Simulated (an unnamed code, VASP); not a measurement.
**MgS in VASP and in the unnamed code**

```xyz
2
Lattice="0.0000 2.8309 2.9353 2.8309 0.0000 2.9353 2.8309 2.8309 0.0000" Properties=species:S:1:pos:R:3 pbc="T T T"
Mg    0.0000    0.0000    0.0000
S     1.4154    1.4154    1.4677
```

Change from the starting cell: uniaxial_z strain +3.7%.

Alike in both runs: task single point; functional r2SCAN; k mesh 8 × 8 × 8; no spin polarisation.

|  | VASP | unnamed code |
| --- | --- | --- |
| version | VASP 6.6.1 | unnamed code |
| potentials or method | VASP PAW PBE potentials, release 64 (Mg_sv, S) | plane waves, PAW |
| plane-wave cutoff (eV) | 920 | 500 |
| occupations | gaussian, width 0.01 eV | fixed |
| valence electrons in the cell | 16 | 16 |

```tsv
	VASP	unnamed code	unnamed code less VASP
gap on the k mesh at the Fermi level (eV)	3.92	3.91	-0.005
pressure (GPa)	-2.0	-2.0	-0.07
traceless stress, the component that is largest in VASP (GPa)	-0.64	-0.67	-0.029
```

VASP's potentials were made for PBE, not for r2SCAN.
